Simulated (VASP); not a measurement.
Input of a VASP 6.6.1 run:

File INCAR:

```
SYSTEM = CdS
  PREC = Accurate
  ENCUT = 520
  EDIFF = 1E-8
  ISMEAR = 0
  SIGMA = 0.01
  LREAL = .FALSE.
  LASPH = .TRUE.
  NELM = 100
  ALGO = Normal
  ISIF = 2
  LWAVE = .FALSE.
  LCHARG = .FALSE.
  GGA = PS
  NBANDS = 26
  IBRION = 8
  NSW = 1
  LEPSILON = .TRUE.
```

KPOINTS

```
Automatic mesh
0
G
  6 6 4
  0 0 0
```

File POSCAR:

```
CdS
1.0
    3.8091917370      0.0000000000      0.0000000000
   -1.9045958685      3.2988568121      0.0000000000
    0.0000000000      0.0000000000      6.3649212584
Cd S
2 2
Direct
    0.0000000000      0.0000000000      0.0000000000
    0.0000000000      0.0000000000      0.5000000000
    0.3333333333      0.6666666667      0.2500000000
    0.6666666667      0.3333333333      0.7500000000
```

Potentials or basis: VASP PAW PBE potentials, release 64 (Cd, S).

Launch:

```sh
$ cat potpaw_PBE.64/Cd/POTCAR potpaw_PBE.64/S/POTCAR > POTCAR
$ mpirun -np 1 vasp_std > vasp.out
```

Question: What does it give for the electronic dielectric tensor (diagonal)?

Answer: 11.04, 11.04, 10.63.

Question: Estimate the Born charges (mean of the diagonal).

Answer: Cd +3.01; S -3.01 e.

Question: Predict the highest phonon frequency at Γ, LO-TO splitting left out.

Answer: 267 cm⁻¹.

Electronic dielectric tensor:
```
11.04  0.00  0.00
 0.00 11.04  0.00
 0.00  0.00 10.63
```

Run time: the PBEsol phonon run behind this took 10 min (wall time) on one MPI rank of Intel Xeon Platinum 8488C (Sapphire Rapids). The host was shared with other jobs.
